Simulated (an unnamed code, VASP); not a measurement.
TiAl3: VASP beside the unnamed code

```xyz
4
Lattice="-1.9076 1.9076 4.2766 1.9076 -1.9076 4.2766 1.9076 1.9076 -4.2766" Properties=species:S:1:pos:R:3 pbc="T T T"
Ti    0.0000    0.0000    0.0000
Al    0.0000    0.0000    4.2766
Al    0.0000    1.9076    2.1383
Al    1.9076    0.0000    2.1383
```

Alike in both runs: functional PBEsol; k mesh 16 × 16 × 16; occupations gaussian, width 0.1 eV; no spin polarisation.

The unnamed code relaxed the structure, and its values are those at the end. VASP's run is a single point on that final structure, the one shown.

```csv
,VASP,unnamed code
version,VASP 6.6.1,unnamed code
potentials or method,"VASP PAW PBE potentials, release 64 (Ti_sv, Al)","scalar-relativistic, plane waves, PAW"
plane-wave cutoff (eV),520,520
valence electrons in the cell,21,21
```

|  | VASP | unnamed code | unnamed code less VASP |
| --- | --- | --- | --- |
| gap on the k mesh at the Fermi level (eV) | none | none | - |
| pressure (GPa) | 0.1 | 0.0 | -0.12 |

VASP's potentials were made for PBE, not for PBEsol, and the unnamed code warns of the same on its side. A gap of «none» marks a metal or a gap that the smearing closes.

Run times:

|  | VASP | unnamed code |
| --- | --- | --- |
| wall time | not given | 97 s |
| run on | 1 core | 2 threads |
| processor | Intel Xeon Platinum 8259CL (Skylake/Cascade Lake) | Arm Neoverse N1 |
| launch command | `mpirun -np 1 vasp_std > vasp.out` | `dft run input.yaml --threads 2 --pin off --max-ram 4096MiB --backend cpu --events-out ev --progress --plain --runs-dir out` |

Each time is that of a single run on a host shared with other jobs, which can slow it. The unnamed code's time covers its whole relaxation, of 4 steps. The unnamed code was a development build.
